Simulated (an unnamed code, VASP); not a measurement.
HgTe in VASP and in the unnamed code

INCAR

```
  PREC = Accurate
  ENCUT = 520
  EDIFF = 1E-6
  ISMEAR = 0
  SIGMA = 0.02
  LREAL = F
  LASPH = T
  NELM = 100
  ALGO = Normal
  ISIF = 2
  LWAVE = F
  LCHARG = T
  GGA = PE
  IVDW = 12
  LELF = T
  LVHAR = T
  NBANDS = 36
```

KPOINTS

```
regular mesh
0
Gamma
  12 12 4
```

Contents of POSCAR:

```
HgTe
1.0
    4.5238232326      0.0000000000      0.0000000000
   -2.2619116163      3.9177458417      0.0000000000
    0.0000000000      0.0000000000     10.2498124854
Hg Te
3 3
Direct
    0.6512493729      0.6512493729      0.0000000000
    0.3487506271      0.0000000000      0.6666666667
    0.0000000000      0.3487506271      0.3333333333
    0.5435685471      0.5435685471      0.5000000000
    0.4564314529      0.0000000000      0.1666666667
    0.0000000000      0.4564314529      0.8333333333
```

Input for the unnamed code:

```yaml
crystal:
  lattice:
    - [4.5238232326, 0.0, 0.0]
    - [-2.2619116163, 3.9177458417, 0.0]
    - [0.0, 0.0, 10.2498124854]
  atoms:
    - { symbol: Hg, position: [0.6512493729, 0.6512493729, 0.0] }
    - { symbol: Hg, position: [0.3487506271, 0.0, 0.6666666667] }
    - { symbol: Hg, position: [0.0, 0.3487506271, 0.3333333333] }
    - { symbol: Te, position: [0.5435685471, 0.5435685471, 0.5] }
    - { symbol: Te, position: [0.4564314529, 0.0, 0.1666666667] }
    - { symbol: Te, position: [0.0, 0.4564314529, 0.8333333333] }
basis:
  ecutwfc: 420
kpoints:
  mp_grid: { grid: [12, 12, 4] }
hamiltonian:
  xc: pbe
  dispersion: d3bj
scf:
  occupations: { method: gaussian, width: 0.02 }
output:
  forces: true
  stress: true
  eigenvalues: true
```

Alike in both runs: task single point; functional PBE; dispersion D3(BJ); k mesh 12 × 12 × 4; occupations gaussian, width 0.02 eV; no spin polarisation.

|  | VASP | unnamed code |
| --- | --- | --- |
| version | VASP 6.6.1 | unnamed code |
| potentials or method | VASP PAW PBE potentials, release 64 (Hg, Te), cutoff 520 eV | scalar-relativistic, plane waves, PAW |
| valence electrons in the cell | 54 | 108 |

The unnamed code gave:

| Quantity | Value |
| --- | --- |
| gap on the k mesh at the Fermi level (eV) | 0.43 |
| least direct gap on the mesh (eV) | 0.63 |
| pressure (GPa) | 0.0 |
| rms of the force components (eV/Å) | 0.001 |

Task: Estimate VASP's values.

Result: gap on the k mesh at the Fermi level (eV): 0.41; least direct gap on the mesh (eV): 0.62; pressure (GPa): 0.1; rms of the force components (eV/Å): 0.012.

Atom by atom the forces differ by 0.011 eV/Å (rms over components). VASP's potentials hold 54 valence electrons a cell and the unnamed code's 108, so a difference there can come from the potentials and not from the codes.

Spin-orbit coupling is off throughout.

How long it took:

- unnamed code: 108 s of wall time on 1 thread of an Arm Neoverse N1, started by `dft run input.yaml --threads 1 --pin off --max-ram 2560MiB --backend cpu --events-out ev --progress --plain --runs-dir out`.

Each time is that of a single run on a shared host, so it is rough. A run may also have computed things that aren't shown. The unnamed code was a development build. These times show the scale of the cost.
